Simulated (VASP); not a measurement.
Input of a VASP 6.6.1 run:

POSCAR

```
NiO2
1.0
    2.7287113306      0.0000000000      0.0000000000
   -1.3643556653      2.3631333319      0.0000000000
    0.0000000000      0.0000000000     10.6095728518
Ni O
2 4
Direct
    0.0000000000      0.0000000000      0.0000000000
    0.0000000000      0.0000000000      0.5000000000
    0.6666666667      0.3333333333      0.0915931262
    0.6666666667      0.3333333333      0.4084068738
    0.3333333333      0.6666666667      0.9084068738
    0.3333333333      0.6666666667      0.5915931262
```

File INCAR.step1:

```
SYSTEM = NiO2
  ALGO = Normal
  EDIFF = 1E-4
  ENCUT = 520
  GGA = PE
  ISMEAR = 0
  LASPH = .True.
  LCHARG = .False.
  LREAL = .False.
  LWAVE = .True.
  NBANDS = 31
  NELM = 80
  PREC = Accurate
  SIGMA = 0.05
```

INCAR.step2

```
SYSTEM = NiO2
  ALGO = Normal
  EDIFF = 1E-7
  ENCUT = 520
  ISIF = 2
  ISMEAR = 0
  ISTART = 1
  LASPH = .True.
  LCHARG = .False.
  LMIXTAU = .True.
  LREAL = .False.
  LWAVE = .False.
  METAGGA = R2SCAN
  NBANDS = 31
  NELM = 80
  PREC = Accurate
  SIGMA = 0.05
```

File KPOINTS:

```
k-points
0
Gamma
  12 12 4
  0 0 0
```

Potentials or basis: VASP PAW PBE potentials, release 64 (Ni, O).

Command:

```bash
$ cat potpaw_PBE.64/Ni/POTCAR potpaw_PBE.64/O/POTCAR > POTCAR
$ cp INCAR.step1 INCAR
$ mpirun -np 1 vasp_std > vasp.out
$ cp INCAR.step2 INCAR
$ mpirun -np 1 vasp_std > vasp.out
```

Predict the pressure.

4.2 GPa.

Estimate the largest force.

0.101 eV/Å.

Stress tensor (GPa, compression positive):
```
 7.00  0.00  0.00
 0.00  7.00  0.00
 0.00  0.00 -1.34
```

Caveat: the stress differs along the axes, from -1 to 7 GPa; the PAW data sets were made with another functional, which shifts forces and pressure a little; the run has no spin polarisation. Spin polarisation is off, so any magnetic state and its effect on volume and gap are missing.

Cost: the r2SCAN single point behind this (6 atoms in its input) took 4.6 min (wall time) on one MPI rank of Intel Xeon 6975P-C (Granite Rapids). The host was shared, so the time is rough.
